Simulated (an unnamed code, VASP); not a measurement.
## SnO: VASP beside the unnamed code

```xyz
2
Lattice="3.1009 -0.0773 -0.0773 -0.0773 3.1009 -0.0773 -0.0773 -0.0773 3.1009" Properties=species:S:1:pos:R:3 pbc="T T T"
Sn    0.0000    0.0000    0.0000
O     1.4732    1.4732    1.4732
```

Change from the starting cell: epitaxial_111 strain +2.4%.

Alike in both runs: task single point; functional HSE06; k mesh 6 × 6 × 6; occupations fermi-dirac, width 0.02 eV; no spin polarisation.

|  | VASP | unnamed code |
| --- | --- | --- |
| version | VASP 6.6.1 | unnamed code |
| potentials or method | VASP PAW PBE potentials, release 64 (Sn_d, O) | plane waves, PAW |
| plane-wave cutoff (eV) | 520 | 420 |
| valence electrons in the cell | 20 | 20 |

VASP gave:

```
pressure (GPa)                                                : 0.4
traceless stress, the component that is largest in VASP (GPa) : -0.35
```

Q: Estimate the unnamed code's values.

A: Pressure (GPa): 0.2; traceless stress, the component that is largest in VASP (GPa): -0.38.

The unnamed code's warnings: stress exchange threshold loose, stress scf threshold loose.

Time and hardware:

|  | VASP | unnamed code |
| --- | --- | --- |
| wall time | not given | 65 s |
| run on | 1 core | 4 threads |
| processor | Intel Xeon 8259CL | not recorded |
| launch command | `mpirun -np 1 vasp_std > vasp.out` | `dft run input.yaml --threads 4 --pin off --max-ram 3686MiB --backend cpu --events-out ev --progress --plain --runs-dir out` |

Each time is that of a single run on a host shared with other jobs, which can slow it. A time includes anything else that the run computed. The unnamed code was a development build.
